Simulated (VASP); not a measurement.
# Mg5SiN2 (P4/mmm) in VASP: a series of runs

The runs below take Mg5SiN2 through relaxation of cell and atoms, with PBE.

All numbers are computed with VASP 6.6.1; they aren't measurements. Logs are shortened: lines on timing, memory, paths and dates and some standing lists are left out, and cuts for length are marked.

## Step 1: The cell of the first run

It takes space group P4/mmm (No. 123, tetragonal). The conventional cell has a = 5.550 Å, b = 5.550 Å, c = 4.273 Å, α = 90.00°, β = 90.00°, γ = 90.00°. Within 3.2 Å of Mg (site symmetry m2m) lie 4 Mg at 2.25 to 3.18 Å and 2 N at 2.44 Å and 2 Si at 3.02 Å. Within 2.8 Å of Mg (site symmetry 4/mmm) lie 2 Si at 2.14 Å and 4 N at 2.77 Å. Within 2.8 Å of Si (site symmetry 4/mmm) lie 2 Mg at 2.14 Å. N (site symmetry mmm) has 6 Mg at 2.44 to 2.77 Å within 3.2 Å.

The cell was generated, and may not be a known phase.

## Step 2: Relaxation of cell and atoms, PBE

INCAR reads:

```
SYSTEM = Mg5SiN2
  PREC = Accurate
  ENCUT = 600
  EDIFF = 1E-7
  ISMEAR = 0
  SIGMA = 0.15
  LREAL = .False.
  LASPH = .True.
  NELM = 120
  ALGO = Normal
  ISIF = 3
  LWAVE = .False.
  LCHARG = .False.
  GGA = PE
  IBRION = 2
  NSW = 36
  EDIFFG = -0.08
  GGA_COMPAT = .False.
  NELMIN = 4
```

KPOINTS reads:

```
Automatic mesh
0
Gamma
  2 2 3
  0 0 0
```

POSCAR reads:

```
Mg5SiN2
1.0
    5.5495576600      0.0000000000      0.0000000000
    0.0000000000      5.5495576600      0.0000000000
    0.0000000000      0.0000000000      4.2725736200
Mg Si N
5 1 2
Direct
    0.2862705000      0.0000000000      0.0000000000
    0.7137295000      0.0000000000      0.0000000000
    0.0000000000      0.2862705000      0.0000000000
    0.0000000000      0.7137295000      0.0000000000
    0.5000000000      0.5000000000      0.5000000000
    0.5000000000      0.5000000000      0.0000000000
    0.0000000000      0.5000000000      0.5000000000
    0.5000000000      0.0000000000      0.5000000000
```

Potentials or basis: VASP PAW PBE potentials, release 64 (Mg, Si, N).

Run with:

```bash
$ cat potpaw_PBE.64/Mg/POTCAR potpaw_PBE.64/Si/POTCAR potpaw_PBE.64/N/POTCAR > POTCAR
$ mpirun -np 1 vasp_std > vasp.out
```

OUTCAR:

```text
SYSTEM = Mg5SiN2
   PREC = Accurate
   ENCUT = 600
   EDIFF = 1E-7
   ISMEAR = 0
   LREAL = .False.
   LASPH = .True.
   NELM = 120
   ISIF = 3
   GGA = PE
   IBRION = 2
   NSW = 36
   EDIFFG = -0.08
   NELMIN = 4

 ion  position               nearest neighbor table
   1  0.286  0.000  0.000-   3 2.25   4 2.25   2 2.37   8 2.44   8 2.44   6 3.02   6 3.02   2 3.18

   2  0.714  0.000  0.000-   3 2.25   4 2.25   1 2.37   8 2.44   8 2.44   6 3.02   6 3.02   1 3.18

   3  0.000  0.286  0.000-   1 2.25   2 2.25   4 2.37   7 2.44   7 2.44   6 3.02   6 3.02   4 3.18

   4  0.000  0.714  0.000-   1 2.25   2 2.25   3 2.37   7 2.44   7 2.44   6 3.02   6 3.02   3 3.18

   5  0.500  0.500  0.500-   6 2.14   6 2.14
   6  0.500  0.500  0.000-   5 2.14   5 2.14   3 3.02   4 3.02   1 3.02   2 3.02   1 3.02   2 3.02
                             3 3.02   4 3.02
   7  0.000  0.500  0.500-   3 2.44   4 2.44   3 2.44   4 2.44
   8  0.500  0.000  0.500-   1 2.44   2 2.44   1 2.44   2 2.44

  LATTYP: Found a simple tetragonal cell.
 ALAT       =     5.5495576600
 C/A-ratio  =     0.7698944460

  Lattice vectors:

 A1 = (   5.5495576600,   0.0000000000,   0.0000000000)
 A2 = (   0.0000000000,   5.5495576600,   0.0000000000)
 A3 = (   0.0000000000,   0.0000000000,   4.2725736200)

Analysis of symmetry for initial positions (statically):
=====================================================================
 Subroutine PRICEL returns:
 Original cell was already a primitive cell.

 Routine SETGRP: Setting up the symmetry group for a
 simple tetragonal supercell.

 Subroutine GETGRP returns: Found 16 space group operations
 (whereof 16 operations were pure point group operations)
 out of a pool of 16 trial point group operations.

The static configuration has the point symmetry D_4h.

Analysis of symmetry for dynamics (positions and initial velocities):
=====================================================================
 Subroutine PRICEL returns:
 Original cell was already a primitive cell.

 Routine SETGRP: Setting up the symmetry group for a
 simple tetragonal supercell.

 Subroutine GETGRP returns: Found 16 space group operations
 (whereof 16 operations were pure point group operations)
 out of a pool of 16 trial point group operations.

The dynamic configuration has the point symmetry D_4h.

 Subroutine INISYM returns: Found 16 space group operations
 (whereof 16 operations are pure point group operations),
 and found     1 'primitive' translations

----------------------------------------------------------------------------------------

                                     Primitive cell

  volume of cell :     131.5850

  direct lattice vectors                    reciprocal lattice vectors
     5.549557660  0.000000000  0.000000000     0.180194542  0.000000000  0.000000000
     0.000000000  5.549557660  0.000000000     0.000000000  0.180194542  0.000000000
     0.000000000  0.000000000  4.272573620     0.000000000  0.000000000  0.234050970

  length of vectors
     5.549557660  5.549557660  4.272573620     0.180194542  0.180194542  0.234050970

  position of ions in fractional coordinates (direct lattice)
     0.286270500  0.000000000  0.000000000
     0.713729500  0.000000000  0.000000000
     0.000000000  0.286270500  0.000000000
     0.000000000  0.713729500  0.000000000
     0.500000000  0.500000000  0.500000000
     0.500000000  0.500000000  0.000000000
     0.000000000  0.500000000  0.500000000
     0.500000000  0.000000000  0.500000000

  ion indices of the primitive-cell ions
   primitive index   ion index
                 1           1
                 2           2
                 3           3
                 4           4
                 5           5
                 6           6
                 7           7
                 8           8

----------------------------------------------------------------------------------------

 KPOINTS: Automatic mesh

Automatic generation of k-mesh.
 Grid dimensions read from file:
 generate k-points for:    2    2    3

 Generating k-lattice:

  Cartesian coordinates                     Fractional coordinates (reciprocal lattice)
     0.090097271  0.000000000  0.000000000     0.500000000  0.000000000  0.000000000
     0.000000000  0.090097271  0.000000000     0.000000000  0.500000000  0.000000000
     0.000000000  0.000000000  0.078016990     0.000000000  0.000000000  0.333333333

  Length of vectors
     0.090097271  0.090097271  0.078016990

  Shift w.r.t. Gamma in fractional coordinates (k-lattice)
     0.000000000  0.000000000  0.000000000

 Subroutine IBZKPT returns following result:
 ===========================================

 Found      6 irreducible k-points:

 Following reciprocal coordinates:
            Coordinates               Weight
  0.000000  0.000000  0.000000      1.000000
  0.500000  0.000000  0.000000      2.000000
  0.500000  0.500000  0.000000      1.000000
  0.000000  0.000000  0.333333      2.000000
  0.500000  0.000000  0.333333      4.000000
  0.500000  0.500000  0.333333      2.000000
   k-points           NKPTS =      6   k-points in BZ     NKDIM =      6   number of bands    NBANDS=     17
   number of dos      NEDOS =    301   number of ions     NIONS =      8
   total plane-waves  NPLWV =  82944
   dimension x,y,z NGX =    48 NGY =   48 NGZ =   36
   dimension x,y,z NGXF=    96 NGYF=   96 NGZF=   72
   ions per type =               5   1   2
   NGX,Y,Z   is equivalent  to a cutoff of  14.38, 14.38, 14.01 a.u.
   NGXF,Y,Z  is equivalent  to a cutoff of  28.76, 28.76, 28.02 a.u.
 SYSTEM =  Mg5SiN2
   PREC   = accura    normal or accurate (medium, high low for compatibility)
   ISTART =      0    job   : 0-new  1-cont  2-samecut
   ICHARG =      2    charge: 1-file 2-atom 10-const
   ISPIN  =      1    spin polarized calculation?
   LNONCOLLINEAR =      F non collinear calculations
   LSORBIT =      F    spin-orbit coupling
   LASPH  =      T    aspherical Exc in radial PAW
   ENCUT  =  600.0 eV  44.10 Ry    6.64 a.u.  11.08 11.08  8.53*2*pi/ulx,y,z
   NELM   =    120;   NELMIN=  4; NELMDL= -5     # of ELM steps
   EDIFF  = 0.1E-06   stopping-criterion for ELM
   LREAL  =      F    real-space projection
   EDIFFG = -.8E-01   stopping-criterion for IOM
   NSW    =     36    number of steps for IOM
   IBRION =      2    ionic relax: 0-MD 1-quasi-New 2-CG
   NFREE  =      1    steps in history (QN), initial steepest desc. (CG)
   ISIF   =      3    stress and relaxation
   ISYM   =      2    0-nonsym 1-usesym 2-fastsym
   POTIM  = 0.5000    time-step for ionic-motion
   TEBEG  =    0.0;   TEEND  =   0.0 temperature during run
   PSTRESS=    0.0 pullay stress
   NELECT =      24.0000    total number of electrons
   NUPDOWN=      -1.0000    fix difference up-down
   EMIN   =  10.00;   EMAX   =-10.00  energy-range for DOS
   EFERMI =   0.00;   METHOD = LEGACY
   ISMEAR =     0;   SIGMA  =   0.15  broadening in eV -4-tet -1-fermi 0-gaus
   EFERMI_NEDOS =   21; number of points for ismear=-14 and -15
   IALGO  =     38    algorithm
   IMIX   =      4    mixing-type and parameters
     AMIX     =   0.40;   BMIX     =  1.00
     AMIX_MAG =   1.60;   BMIX_MAG =  1.00
  volume/ion in A,a.u.               =      16.45       111.00
  Fermi-wavevector in a.u.,A,eV,Ry     =   0.928417  1.754454 11.727656  0.861958
  Thomas-Fermi vector in A             =   2.054591
   LORBIT       =      0    0 simple, 1 ext, 2 COOP (PROOUT), +10 PAW based schemes
   GGA     = PE    functional components
   LHFCALC =     F    Hartree Fock is set to
   AEXX    =    0.0000 exact exchange contribution
   IVDW    =     0    specifies the selected vdW correction
   LEPSILON=     F    determine dielectric tensor
   LRPA    =     F    only Hartree local field effects (RPA)
 conjugate gradient relaxation of ions
 non-spin polarized calculation
 Gauss-broadening in eV      SIGMA  =   0.15
  energy-cutoff  :      600.00
  volume of cell :      131.58
 maximum number of plane-waves:      4417
 NGX is ok and might be reduce to    48
   NGX = 23   NGY = 23   NGZ = 17

--------------------------------------- Ionic step        1  -------------------------------------------

 number of electron      24.0000002 magnetization

 Free energy of the ion-electron system (eV)
  ---------------------------------------------------
  ext. energy  EPLUGINS =         0.00000000
  ---------------------------------------------------
  free energy    TOTEN  =       -19.11573373 eV

  energy without entropy =      -19.05047152  energy(sigma->0) =      -19.08310262

------------------------ aborting loop because EDIFF is reached ----------------------------------------

  FORCE on cell =-STRESS in cart. coord.  units (eV):
  Direction    XX          YY          ZZ          XY          YZ          ZX
  --------------------------------------------------------------------------------------
  -------------------------------------------------------------------------------------
  Total       14.0827705     14.0827705      0.2683718      0.0000000     -0.0000000      0.0000000
  in kB      171.4716765    171.4716765      3.2676922      0.0000000     -0.0000000      0.0000000
  external PRESSURE =     115.4036818 kB  Pullay stress =       0.0000000 kB
[... 195 lines left out ...]
  energy  without entropy=      -21.3609448784  energy(sigma->0) =      -21.40172379

--------------------------------------- Ionic step        6  -------------------------------------------

 number of electron      23.9999999 magnetization

 Free energy of the ion-electron system (eV)
  ---------------------------------------------------
  ext. energy  EPLUGINS =         0.00000000
  ---------------------------------------------------
  free energy    TOTEN  =       -21.44776237 eV

  energy without entropy =      -21.36392964  energy(sigma->0) =      -21.40584600

 E-fermi :   1.5433     XC(G=0):  -8.3660

 val. band max:        1.4756447207   @ k =   0.5000   0.0000   0.3333
 cond. band min:       1.6123002438   @ k =   0.0000   0.0000   0.0000
 fundamental gap:      0.1366555231
 Fermi energy:         1.5433437748

 k-point     1 :       0.0000    0.0000    0.0000
  band No.  band energies     occupation
      1     -10.3783      2.00000
      2     -10.2148      2.00000
      3      -5.8706      2.00000
      4      -1.4199      2.00000
      5      -1.4199      2.00000
      6      -1.3303      2.00000
[... 9 lines left out ...]
     16       3.4946      0.00000
     17       4.4409      0.00000
[... 133 lines left out ...]
  FREE ENERGIE OF THE ION-ELECTRON SYSTEM (eV)
  ---------------------------------------------------
  free  energy   TOTEN  =       -21.4477623685 eV

  energy  without entropy=      -21.3639296378  energy(sigma->0) =      -21.40584600

 reached required accuracy - stopping structural energy minimisation
```

Run time: 2.5 min. Hardware: 1 thread of Intel Xeon (Emerald Rapids), shared host; peak memory 0.29 GiB.

Results:

- Free energy: -21.4478 eV
- Relaxed volume: 21.09 Å³/atom
- Relaxed cell: a = 6.311 Å, b = 6.311 Å, c = 4.235 Å, α = 90.00°, β = 90.00°, γ = 90.00°
- Space group after relaxing (to 0.1 Å): P4/mmm (No. 123)
- Energy gained by relaxing: 291.5 meV/atom
- Ionic steps: 6
- Pressure after relaxing: 0.0 GPa
- Largest force after relaxing: 0.066 eV/Å
- Band gap on the k mesh: zero (bands 12 and 13 overlap by 1.22 eV)

Forces in eV/Å, atoms in the order of the input:
```
Mg   0.066  0.000  0.000
Mg  -0.066  0.000  0.000
Mg   0.000  0.066  0.000
Mg   0.000 -0.066  0.000
Mg   0.000  0.000  0.000
Si   0.000  0.000  0.000
N    0.000  0.000  0.000
N    0.000  0.000  0.000
```

Step by step:
| step | energy change (eV) | largest force (eV/Å) | pressure (GPa) | volume (Å³) |
| --- | --- | --- | --- | --- |
| 1 | 0.0000 | 3.7031 | 11.54 | 131.58 |
| 2 | -1.8790 | 1.8678 | 2.98 | 155.13 |
| 3 | -1.9149 | 1.3379 | 3.58 | 151.87 |
| 4 | -2.3191 | 0.0029 | 0.61 | 164.85 |
| 5 | -2.3268 | 0.1875 | 0.24 | 167.25 |
| 6 | -2.3320 | 0.0664 | 0.03 | 168.69 |

Final structure:
```cif
data_structure
_symmetry_space_group_name_H-M 'P 1'
_symmetry_Int_Tables_number 1
_cell_length_a 6.3111
_cell_length_b 6.3111
_cell_length_c 4.2353
_cell_angle_alpha 90.000
_cell_angle_beta 90.000
_cell_angle_gamma 90.000
_cell_volume 168.69
loop_
_atom_site_label
_atom_site_type_symbol
_atom_site_fract_x
_atom_site_fract_y
_atom_site_fract_z
_atom_site_occupancy
Mg1 Mg 0.30829 0.00000 0.00000 1
Mg2 Mg 0.69171 0.00000 0.00000 1
Mg3 Mg 0.00000 0.30829 0.00000 1
Mg4 Mg 0.00000 0.69171 0.00000 1
Mg5 Mg 0.50000 0.50000 0.50000 1
Si1 Si 0.50000 0.50000 0.00000 1
N1 N 0.00000 0.50000 0.50000 1
N2 N 0.50000 0.00000 0.50000 1
```

Caveat: the k points lie up to 0.50 Å⁻¹ apart in the final cell, too coarse for converged energies and pressures of a metal; the volume moved by over 15 % at a fixed basis, so the end points are rough; the relaxation stopped at a loose force limit of 0.08 eV/Å, so its end isn't a converged minimum.

## Step 3: Relaxation of cell and atoms, PBE

This run uses another cell than the first one, of 13.43 Å³/atom.

INCAR reads:

```
SYSTEM = Mg5SiN2
PREC = Accurate
ENCUT = 600
EDIFF = 1E-7
ISMEAR = 0
SIGMA = 0.15
LREAL = .False.
LASPH = .True.
NELM = 120
ALGO = Normal
ISIF = 3
LWAVE = .False.
LCHARG = .False.
GGA = PE
IBRION = 2
NSW = 36
EDIFFG = -0.08
GGA_COMPAT = .False.
NELMIN = 4
```

KPOINTS reads:

```
Automatic mesh
0
Gamma
  3 3 2
  0 0 0
```

POSCAR reads:

```
Mg5SiN2
1.0
    4.2612871000      0.0000000000      0.0000000000
    0.0000000000      4.2612871000      0.0000000000
    0.0000000000      0.0000000000      5.9152901600
Mg Si N
5 1 2
Direct
    0.5000000000      0.0000000000      0.2500000000
    0.0000000000      0.5000000000      0.2500000000
    0.5000000000      0.0000000000      0.7500000000
    0.0000000000      0.5000000000      0.7500000000
    0.0000000000      0.0000000000      0.0000000000
    0.5000000000      0.5000000000      0.5000000000
    0.5000000000      0.5000000000      0.0000000000
    0.0000000000      0.0000000000      0.5000000000
```

Potentials or basis: VASP PAW PBE potentials, release 64 (Mg, Si, N).

Run with:

```bash
$ cat potpaw_PBE.64/Mg/POTCAR potpaw_PBE.64/Si/POTCAR potpaw_PBE.64/N/POTCAR > POTCAR
$ mpirun -np 1 vasp_std > vasp.out
```

Run time: 2.7 min. Hardware: 1 thread of Intel Xeon 8481C, shared host; peak memory 0.25 GiB.

Results (log left out):

- Free energy: -24.4081 eV
- Relaxed volume: 15.90 Å³/atom
- Relaxed cell: a = 4.550 Å, b = 4.550 Å, c = 6.145 Å, α = 90.00°, β = 90.00°, γ = 90.00°
- Space group after relaxing (to 0.1 Å): P4/mmm (No. 123)
- Energy gained by relaxing: 147.4 meV/atom
- Ionic steps: 7
- Pressure after relaxing: 0.1 GPa
- Largest force after relaxing: 0.027 eV/Å
- Band gap on the k mesh: zero (bands 12 and 13 overlap by 0.90 eV)

Forces in eV/Å, atoms in the order of the input:
```
Mg   0.000  0.000  0.027
Mg   0.000  0.000  0.027
Mg   0.000  0.000 -0.027
Mg   0.000  0.000 -0.027
Mg   0.000  0.000  0.000
Si   0.000  0.000  0.000
N    0.000  0.000  0.000
N    0.000  0.000  0.000
```

Stress tensor (GPa, compression positive):
```
-0.23  0.00  0.00
 0.00 -0.23  0.00
 0.00  0.00  0.69
```

Step by step:
| step | energy change (eV) | largest force (eV/Å) | pressure (GPa) | volume (Å³) |
| --- | --- | --- | --- | --- |
| 1 | 0.0000 | 1.3766 | 15.10 | 107.41 |
| 2 | -1.0813 | 0.6001 | -0.79 | 128.28 |
| 3 | -1.0824 | 0.5829 | -1.14 | 129.01 |
| 4 | -1.1464 | 0.3445 | -0.45 | 127.75 |
| 5 | -1.1730 | 0.0118 | 0.61 | 126.09 |
| 6 | -1.1735 | 0.0572 | 0.47 | 126.30 |
| 7 | -1.1796 | 0.0267 | 0.08 | 127.19 |

Final structure:
```
Mg Si N
1.0
     4.54961    0.00000    0.00000
     0.00000    4.54961    0.00000
     0.00000    0.00000    6.14489
Mg Si N
5 1 2
Direct
  0.50000 0.00000 0.27351
  0.00000 0.50000 0.27351
  0.50000 0.00000 0.72649
  0.00000 0.50000 0.72649
  0.00000 0.00000 0.00000
  0.50000 0.50000 0.50000
  0.50000 0.50000 0.00000
  0.00000 0.00000 0.50000
```

Levels at points of the mesh, in eV from the Fermi level:
| k point | band 9 | band 10 | band 11 | band 12 | band 13 | band 14 |
| --- | --- | --- | --- | --- | --- | --- |
| (0.00, 0.00, 0.00) | -2.59 | -2.59 | -0.55 | 0.19 | 0.19 | 0.83 |
| (0.00, 0.00, 0.50) | -2.69 | -1.60 | -1.15 | 0.03 | 0.03 | 0.06 |

Caveat: the k points lie up to 0.51 Å⁻¹ apart in the final cell, too coarse for converged energies and pressures of a metal; the volume moved by over 15 % at a fixed basis, so the end points are rough.

The gap in the log of VASP goes by the Fermi energy; the results here count the filled bands.